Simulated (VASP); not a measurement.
# TlCr2 in VASP: further runs

TlCr2 is run at these levels: PBE; tasks: single point.

All numbers are computed with VASP 6.6.1; they aren't measurements. Logs are shortened: lines on timing, memory, paths and dates and some standing lists are left out, and cuts for length are marked.

## Step 1: The cell of the first run

Symmetry: Fd-3m, No. 227, cubic system. Conventional cell: a = 7.181 Å, b = 7.181 Å, c = 7.181 Å, α = 90.00°, β = 90.00°, γ = 90.00°. Within 3.4 Å of Cr (site symmetry -3m) lie 6 Cr at 2.54 Å and 6 Tl at 2.98 Å. Tl (site symmetry -43m) has 12 Cr at 2.98 Å and 4 Tl at 3.11 Å within 3.9 Å.

## Step 2: Single point, PBE

File INCAR:

```
SYSTEM = TlCr2
  PREC = Accurate
  ENCUT = 520
  EDIFF = 1E-6
  ISMEAR = 0
  SIGMA = 0.1
  LREAL = .FALSE.
  LASPH = .TRUE.
  NELM = 60
  ALGO = Normal
  ISIF = 2
  LWAVE = .FALSE.
  LCHARG = .FALSE.
  GGA = PE
  NBANDS = 46
```

File KPOINTS:

```
regular mesh
0
G
  6 6 6
  0 0 0
```

File POSCAR:

```
TlCr2
1.0
    0.0000000000      3.5905738387      3.5905738387
    3.5905738387      0.0000000000      3.5905738387
    3.5905738387      3.5905738387      0.0000000000
Cr Tl
4 2
Direct
    0.1250000000      0.1250000000      0.1250000000
    0.6250000000      0.1250000000      0.1250000000
    0.1250000000      0.1250000000      0.6250000000
    0.1250000000      0.6250000000      0.1250000000
    0.5000000000      0.5000000000      0.5000000000
    0.7500000000      0.7500000000      0.7500000000
```

Potentials or basis: VASP PAW PBE potentials, release 64 (Cr_pv, Tl_d).

On the command line:

```sh
$ cat potpaw_PBE.64/Cr_pv/POTCAR potpaw_PBE.64/Tl_d/POTCAR > POTCAR
$ mpirun -np 1 vasp_std > vasp.out
```

OUTCAR:

```text
SYSTEM = TlCr2
   PREC = Accurate
   ENCUT = 520
   EDIFF = 1E-6
   ISMEAR = 0
   LREAL = .FALSE.
   LASPH = .TRUE.
   NELM = 60
   ISIF = 2
   GGA = PE

 ion  position               nearest neighbor table
   1  0.125  0.125  0.125-   2 2.54   3 2.54   4 2.54   3 2.54   4 2.54   2 2.54   6 2.98   5 2.98
                             6 2.98   5 2.98   6 2.98   5 2.98
   2  0.625  0.125  0.125-   1 2.54   3 2.54   4 2.54   1 2.54   3 2.54   4 2.54   5 2.98   6 2.98
                             5 2.98   6 2.98   6 2.98   5 2.98
   3  0.125  0.125  0.625-   1 2.54   1 2.54   2 2.54   4 2.54   4 2.54   2 2.54   6 2.98   5 2.98
                             6 2.98   5 2.98   6 2.98   5 2.98
   4  0.125  0.625  0.125-   1 2.54   3 2.54   1 2.54   2 2.54   3 2.54   2 2.54   6 2.98   5 2.98
                             6 2.98   5 2.98   6 2.98   5 2.98
   5  0.500  0.500  0.500-   3 2.98   4 2.98   2 2.98   3 2.98   2 2.98   4 2.98   1 2.98   1 2.98
                             1 2.98   2 2.98   3 2.98   4 2.98   6 3.11   6 3.11   6 3.11   6 3.11
   6  0.750  0.750  0.750-   2 2.98   4 2.98   2 2.98   3 2.98   3 2.98   4 2.98   1 2.98   4 2.98
                             1 2.98   1 2.98   2 2.98   3 2.98   5 3.11   5 3.11   5 3.11   5 3.11

  LATTYP: Found a face centered cubic cell.
 ALAT       =     7.1811476774

  Lattice vectors:

 A1 = (   0.0000000000,   3.5905738387,   3.5905738387)
 A2 = (   3.5905738387,   0.0000000000,   3.5905738387)
 A3 = (   3.5905738387,   3.5905738387,   0.0000000000)

Analysis of symmetry for initial positions (statically):
=====================================================================
 Subroutine PRICEL returns:
 Original cell was already a primitive cell.

 Routine SETGRP: Setting up the symmetry group for a
 face centered cubic supercell.

 Subroutine GETGRP returns: Found 48 space group operations
 (whereof 24 operations were pure point group operations)
 out of a pool of 48 trial point group operations.

The static configuration has the point symmetry T_d .
 The point group associated with its full space group is O_h .

Analysis of symmetry for dynamics (positions and initial velocities):
=====================================================================
 Subroutine PRICEL returns:
 Original cell was already a primitive cell.

 Routine SETGRP: Setting up the symmetry group for a
 face centered cubic supercell.

 Subroutine GETGRP returns: Found 48 space group operations
 (whereof 24 operations were pure point group operations)
 out of a pool of 48 trial point group operations.

The dynamic configuration has the point symmetry T_d .
 The point group associated with its full space group is O_h .

 Subroutine INISYM returns: Found 48 space group operations
 (whereof 24 operations are pure point group operations),
 and found     1 'primitive' translations

----------------------------------------------------------------------------------------

                                     Primitive cell

  volume of cell :      92.5809

  direct lattice vectors                    reciprocal lattice vectors
     0.000000000  3.590573839  3.590573839    -0.139253507  0.139253507  0.139253507
     3.590573839  0.000000000  3.590573839     0.139253507 -0.139253507  0.139253507
     3.590573839  3.590573839  0.000000000     0.139253507  0.139253507 -0.139253507

  length of vectors
     5.077838219  5.077838219  5.077838219     0.241194150  0.241194150  0.241194150

  position of ions in fractional coordinates (direct lattice)
     0.125000000  0.125000000  0.125000000
     0.625000000  0.125000000  0.125000000
     0.125000000  0.125000000  0.625000000
     0.125000000  0.625000000  0.125000000
     0.500000000  0.500000000  0.500000000
     0.750000000  0.750000000  0.750000000

  ion indices of the primitive-cell ions
   primitive index   ion index
                 1           1
                 2           2
                 3           3
                 4           4
                 5           5
                 6           6

----------------------------------------------------------------------------------------

 KPOINTS: regular mesh

Automatic generation of k-mesh.
 Grid dimensions read from file:
 generate k-points for:    6    6    6

 Generating k-lattice:

  Cartesian coordinates                     Fractional coordinates (reciprocal lattice)
    -0.023208918  0.023208918  0.023208918     0.166666667  0.000000000  0.000000000
     0.023208918 -0.023208918  0.023208918     0.000000000  0.166666667  0.000000000
     0.023208918  0.023208918 -0.023208918     0.000000000  0.000000000  0.166666667

  Length of vectors
     0.040199025  0.040199025  0.040199025

  Shift w.r.t. Gamma in fractional coordinates (k-lattice)
     0.000000000  0.000000000  0.000000000

 Subroutine IBZKPT returns following result:
 ===========================================

 Found     16 irreducible k-points:

 Following reciprocal coordinates:
            Coordinates               Weight
  0.000000  0.000000  0.000000      1.000000
  0.166667  0.000000  0.000000      8.000000
  0.333333  0.000000  0.000000      8.000000
  0.500000  0.000000  0.000000      4.000000
  0.166667  0.166667  0.000000      6.000000
  0.333333  0.166667  0.000000     24.000000
[... 8 lines left out ...]
 -0.333333  0.333333  0.166667     24.000000
 -0.333333  0.500000  0.166667     12.000000
   k-points           NKPTS =     16   k-points in BZ     NKDIM =     16   number of bands    NBANDS=     46
   number of dos      NEDOS =    301   number of ions     NIONS =      6
   total plane-waves  NPLWV =  64000
   dimension x,y,z NGX =    40 NGY =   40 NGZ =   40
   dimension x,y,z NGXF=    80 NGYF=   80 NGZF=   80
   ions per type =               4   2
   NGX,Y,Z   is equivalent  to a cutoff of  13.10, 13.10, 13.10 a.u.
   NGXF,Y,Z  is equivalent  to a cutoff of  26.19, 26.19, 26.19 a.u.
 SYSTEM =  TlCr2
   PREC   = accura    normal or accurate (medium, high low for compatibility)
   ISTART =      0    job   : 0-new  1-cont  2-samecut
   ICHARG =      2    charge: 1-file 2-atom 10-const
   ISPIN  =      1    spin polarized calculation?
   LNONCOLLINEAR =      F non collinear calculations
   LSORBIT =      F    spin-orbit coupling
   LASPH  =      T    aspherical Exc in radial PAW
   ENCUT  =  520.0 eV  38.22 Ry    6.18 a.u.   9.44  9.44  9.44*2*pi/ulx,y,z
   NELM   =     60;   NELMIN=  2; NELMDL= -5     # of ELM steps
   EDIFF  = 0.1E-05   stopping-criterion for ELM
   LREAL  =      F    real-space projection
   EDIFFG = 0.1E-04   stopping-criterion for IOM
   NSW    =      0    number of steps for IOM
   IBRION =     -1    ionic relax: 0-MD 1-quasi-New 2-CG
   NFREE  =      0    steps in history (QN), initial steepest desc. (CG)
   ISIF   =      2    stress and relaxation
   ISYM   =      2    0-nonsym 1-usesym 2-fastsym
   POTIM  = 0.5000    time-step for ionic-motion
   TEBEG  =    0.0;   TEEND  =   0.0 temperature during run
   PSTRESS=    0.0 pullay stress
   NELECT =      74.0000    total number of electrons
   NUPDOWN=      -1.0000    fix difference up-down
   EMIN   =  10.00;   EMAX   =-10.00  energy-range for DOS
   EFERMI =   0.00;   METHOD = LEGACY
   ISMEAR =     0;   SIGMA  =   0.10  broadening in eV -4-tet -1-fermi 0-gaus
   EFERMI_NEDOS =   21; number of points for ismear=-14 and -15
   IALGO  =     38    algorithm
   IMIX   =      4    mixing-type and parameters
     AMIX     =   0.40;   BMIX     =  1.00
     AMIX_MAG =   1.60;   BMIX_MAG =  1.00
  volume/ion in A,a.u.               =      15.43       104.13
  Fermi-wavevector in a.u.,A,eV,Ry     =   1.519305  2.871070 31.406148  2.308287
  Thomas-Fermi vector in A             =   2.628308
   LORBIT       =      0    0 simple, 1 ext, 2 COOP (PROOUT), +10 PAW based schemes
   GGA     = PE    functional components
   LHFCALC =     F    Hartree Fock is set to
   AEXX    =    0.0000 exact exchange contribution
   IVDW    =     0    specifies the selected vdW correction
   LEPSILON=     F    determine dielectric tensor
   LRPA    =     F    only Hartree local field effects (RPA)
 non-spin polarized calculation
 Gauss-broadening in eV      SIGMA  =   0.10
  energy-cutoff  :      520.00
  volume of cell :       92.58
 maximum number of plane-waves:      2523
 NGX is ok and might be reduce to    40
   NGX = 19   NGY = 19   NGZ = 19

 number of electron      74.0000036 magnetization

 Free energy of the ion-electron system (eV)
  ---------------------------------------------------
  ext. energy  EPLUGINS =         0.00000000
  ---------------------------------------------------
  free energy    TOTEN  =       -37.86688256 eV

  energy without entropy =      -37.84194352  energy(sigma->0) =      -37.85441304

 E-fermi :  10.0207     XC(G=0): -12.5750

 val. band max:       10.0010369409   @ k =   0.5000   0.5000   0.0000
 cond. band min:      10.1194394439   @ k =  -0.3333   0.1667   0.0000
 fundamental gap:      0.1184025030
 Fermi energy:        10.0206855062

 k-point     1 :       0.0000    0.0000    0.0000
  band No.  band energies     occupation
      1     -33.3673      2.00000
      2     -33.1367      2.00000
      3     -33.1367      2.00000
      4     -33.1367      2.00000
      5     -33.0634      2.00000
      6     -33.0634      2.00000
[... 38 lines left out ...]
     45      12.5061      0.00000
     46      12.5061      0.00000

 k-point     2 :       0.1667    0.0000    0.0000
  band No.  band energies     occupation
      1     -33.3365      2.00000
      2     -33.1264      2.00000
      3     -33.1237      2.00000
      4     -33.1237      2.00000
      5     -33.0549      2.00000
      6     -33.0549      2.00000
[... 38 lines left out ...]
     45      12.3129      0.00000
     46      12.3130      0.00000

 k-point     3 :       0.3333    0.0000    0.0000
  band No.  band energies     occupation
      1     -33.2756      2.00000
      2     -33.1048      2.00000
      3     -33.1048      2.00000
      4     -33.0774      2.00000
      5     -33.0160      2.00000
      6     -33.0160      2.00000
[... 626 lines left out ...]
     45      11.4578      0.00000
     46      11.6590      0.00000

 k-point    16 :      -0.3333    0.5000    0.1667
  band No.  band energies     occupation
      1     -33.1229      2.00000
      2     -33.1229      2.00000
      3     -33.0414      2.00000
      4     -33.0414      2.00000
      5     -32.9517      2.00000
      6     -32.9517      2.00000
[... 38 lines left out ...]
     45      11.3708      0.00000
     46      11.3708      0.00000

------------------------ aborting loop because EDIFF is reached ----------------------------------------

  FORCE on cell =-STRESS in cart. coord.  units (eV):
  Direction    XX          YY          ZZ          XY          YZ          ZX
  --------------------------------------------------------------------------------------
  -------------------------------------------------------------------------------------
  Total       -0.1560898     -0.1560898     -0.1560898      0.0000000      0.0000000      0.0000000
  in kB       -2.7012426     -2.7012426     -2.7012426      0.0000000      0.0000000      0.0000000
  external PRESSURE =      -2.7012426 kB  Pullay stress =       0.0000000 kB

 VOLUME and BASIS-vectors are now :
 -----------------------------------------------------------------------------
  energy-cutoff  :      520.00
  volume of cell :       92.58
      direct lattice vectors                 reciprocal lattice vectors
     0.000000000  3.590573839  3.590573839    -0.139253507  0.139253507  0.139253507
     3.590573839  0.000000000  3.590573839     0.139253507 -0.139253507  0.139253507
     3.590573839  3.590573839  0.000000000     0.139253507  0.139253507 -0.139253507

 POSITION                                       TOTAL-FORCE (eV/Angst)
 -----------------------------------------------------------------------------------
      0.89764      0.89764      0.89764         0.000000     -0.000000     -0.000000
      0.89764      2.69293      2.69293         0.000000     -0.000000     -0.000000
      2.69293      2.69293      0.89764         0.000000     -0.000000     -0.000000
      2.69293      0.89764      2.69293         0.000000     -0.000000     -0.000000
      3.59057      3.59057      3.59057        -0.000000     -0.000000      0.000000
      5.38586      5.38586      5.38586        -0.000000      0.000000     -0.000000
 -----------------------------------------------------------------------------------
    total drift:                                0.000000     -0.000000      0.000000

  FREE ENERGIE OF THE ION-ELECTRON SYSTEM (eV)
  ---------------------------------------------------
  free  energy   TOTEN  =       -37.8668825564 eV

  energy  without entropy=      -37.8419435197  energy(sigma->0) =      -37.85441304
```

Wall time 54 s (1 thread of Intel Xeon Platinum 8488C (Sapphire Rapids), shared host); peak memory 0.26 GiB.

Results:

* Free energy: -37.8669 eV
* Pressure: -0.3 GPa
* Band gap on the k mesh: zero (bands 37 and 38 overlap by 1.07 eV)

Caveat: spin-orbit coupling is left out, which moves the levels of the heavy elements; the run has no spin polarisation.

## Step 3: Single point, PBE, collinear spin, ferromagnetic start

File INCAR:

```
SYSTEM = TlCr2
PREC = Accurate
ENCUT = 520
EDIFF = 1E-7
ISMEAR = 0
SIGMA = 0.1
LREAL = .False.
LASPH = .True.
NELM = 150
ALGO = Normal
ISIF = 2
LWAVE = .False.
LCHARG = .False.
ISPIN = 2
MAGMOM = 0.25 0.25 0.25 0.25 0 0
LORBIT = 11
LMAXMIX = 4
GGA = PE
NBANDS = 50
```

File KPOINTS:

```
regular mesh
0
Gamma
  4 4 4
  0 0 0
```

File POSCAR:

```
TlCr2
1.0
    0.0000000000      3.5920749374      3.5920749374
    3.5920749374      0.0000000000      3.5920749374
    3.5920749374      3.5920749374      0.0000000000
Cr Tl
4 2
Direct
    0.6250000000      0.6250000000      0.6250000000
    0.1250000000      0.6250000000      0.6250000000
    0.6250000000      0.6250000000      0.1250000000
    0.6250000000      0.1250000000      0.6250000000
    0.0000000000      0.0000000000      0.0000000000
    0.2500000000      0.2500000000      0.2500000000
```

Potentials or basis: VASP PAW PBE potentials, release 64 (Cr_pv, Tl_d).

On the command line:

```sh
$ cat potpaw_PBE.64/Cr_pv/POTCAR potpaw_PBE.64/Tl_d/POTCAR > POTCAR
$ mpirun -np 1 vasp_std > vasp.out
```

It took 71 s on 1 thread of Intel Xeon Platinum 8488C (Sapphire Rapids), shared host; peak memory 0.3 GiB.

It converged, with:

| Quantity | Value |
| --- | --- |
| Free energy | -37.8755 eV |
| Pressure | -0.2 GPa |
| Net moment | 0.77 μB per cell |
| Site moments | Cr +0.19; Tl -0.01 μB |
| Valence electrons inside the program's atomic spheres | Cr 10.86; Tl 11.40 |

Levels at points of the mesh, in eV from the Fermi level:
Spin up:
```tsv
k point	band 35	band 36	band 37	band 38	band 39	band 40
(0.00, 0.00, 0.00)	0.51	0.51	0.66	0.66	0.66	0.97
(0.50, 0.00, 0.00)	-0.56	-0.56	-0.23	-0.23	0.57	0.90
(0.50, 0.50, 0.00)	-0.74	-0.74	-0.36	-0.36	-0.08	-0.08
```
Spin down:
| k point | band 32 | band 33 | band 34 | band 35 | band 36 | band 37 | band 38 | band 39 | band 40 | band 41 |
| --- | --- | --- | --- | --- | --- | --- | --- | --- | --- | --- |
| (0.00, 0.00, 0.00) | -1.52 | -1.52 | 0.55 | 0.55 | 0.55 | 0.92 | 0.92 | 0.92 | 1.15 | 1.15 |
| (0.50, 0.00, 0.00) | -1.50 | -1.01 | -0.98 | -0.46 | -0.46 | -0.03 | -0.03 | 0.82 | 1.10 | 1.10 |
| (0.50, 0.50, 0.00) | -1.48 | -1.02 | -1.02 | -0.57 | -0.57 | -0.19 | -0.19 | 0.13 | 0.13 | 1.11 |

Caveat: the k points lie up to 0.38 Å⁻¹ apart; spin-orbit coupling is left out, which moves the levels of the heavy elements.

## Step 4: Single point, PBE

File INCAR:

```
SYSTEM = TlCr2
PREC     = Accurate       ! precision mode
ENCUT    = 520            ! plane-wave cutoff, eV
EDIFF    = 1E-6           ! SCF threshold, eV
ISMEAR   = 0              ! smearing method
SIGMA    = 0.1            ! smearing width, eV
LREAL    = .FALSE.        ! projectors in reciprocal space
LASPH    = .TRUE.         ! aspherical terms in the spheres
NELM     = 100            ! most SCF steps
ALGO     = Fast           ! electronic algorithm
ISIF     = 2              ! what is computed and relaxed
LWAVE    = .FALSE.        ! write WAVECAR
LCHARG   = .FALSE.        ! write CHGCAR
GGA      = PE             ! functional
NBANDS   = 46             ! bands
```

File KPOINTS:

```
Automatic mesh
0
G
  6 6 6
  0 0 0
```

File POSCAR:

```
TlCr2
1.0
    0.0003018423      3.5897093448      3.5894313605
    3.5907953199     -0.0001160589      3.5898396720
    3.5905272771      3.5898635907      0.0001383603
Cr Tl
4 2
Direct
    0.1250677415      0.1250020451      0.1250231995
    0.6247923585      0.1250487378      0.1250655662
    0.1250200424      0.1249828911      0.6249935130
    0.1249647259      0.6251427215      0.1249468078
    0.5000868070      0.4999133678      0.4999781973
    0.7500683247      0.7499102368      0.7499927162
```

On the command line:

```sh
$ cat potpaw_PBE.64/Cr_pv/POTCAR potpaw_PBE.64/Tl_d/POTCAR > POTCAR
$ mpirun -np 1 vasp_std > vasp.out
```

It took 9.6 min on 1 thread of Intel Xeon Platinum 8488C (Sapphire Rapids), shared host; peak memory 0.51 GiB.

Results (log left out):

| Item | Value |
| --- | --- |
| Free energy | -37.8669 eV |
| Pressure | -0.2 GPa |
| Band gap on the k mesh | zero (bands 37 and 38 overlap by 1.07 eV) |

Levels at points of the mesh, in eV from the Fermi level:
```csv
k point,band 33,band 34,band 35,band 36,band 37,band 38,band 39,band 40,band 41,band 42
"(0.00, 0.00, 0.00)",-1.64,0.50,0.50,0.50,0.74,0.74,0.75,1.02,1.02,1.02
"(0.50, 0.00, 0.00)",-1.10,-1.08,-0.55,-0.55,-0.18,-0.18,0.65,0.95,0.96,1.04
"(0.00, 0.50, 0.00)",-1.10,-1.08,-0.55,-0.55,-0.18,-0.18,0.65,0.95,0.96,1.04
"(0.50, 0.50, 0.00)",-1.11,-1.11,-0.70,-0.70,-0.32,-0.32,-0.02,-0.02,0.97,0.97
"(0.00, 0.00, 0.50)",-1.10,-1.08,-0.55,-0.55,-0.18,-0.18,0.65,0.95,0.96,1.04
"(0.50, 0.00, 0.50)",-1.12,-1.11,-0.70,-0.70,-0.32,-0.32,-0.02,-0.02,0.97,0.97
"(0.00, 0.50, 0.50)",-1.12,-1.11,-0.70,-0.70,-0.32,-0.32,-0.02,-0.02,0.97,0.97
"(0.50, 0.50, 0.50)",-1.10,-1.08,-0.55,-0.55,-0.18,-0.18,0.65,0.95,0.96,1.04
```

Caveat: spin-orbit coupling is left out, which moves the levels of the heavy elements; the run has no spin polarisation.

## Step 5: Summary

```csv
spin,cell,k mesh,gap on the mesh (eV),pressure (GPa)
off,"a = 5.078 Å, angles 60.0°, 6 atoms, atomic positions A",6 × 6 × 6,none,-0.3
"collinear, ferromagnetic start","a = 5.080 Å, angles 60.0°, 6 atoms, atomic positions A",4 × 4 × 4,none,-0.2
off,"a = 5.076, b = 5.077, c = 5.077 Å, angles 60.0°, 6 atoms, atomic positions B",6 × 6 × 6,none,-0.2
```

Alike in all rows: task single point; level PBE; potentials or basis VASP PAW PBE potentials, release 64 (Cr_pv, Tl_d); cutoff (eV) 520; smearing gaussian 0.1 eV.

Caveats: some runs use coarse meshes; spin-orbit coupling is left out, which moves the levels of the heavy elements.

Total energies depend on the potentials used, so only differences within one code and one set of settings carry meaning.

The gap in the log of VASP goes by the Fermi energy; the results here count the filled bands.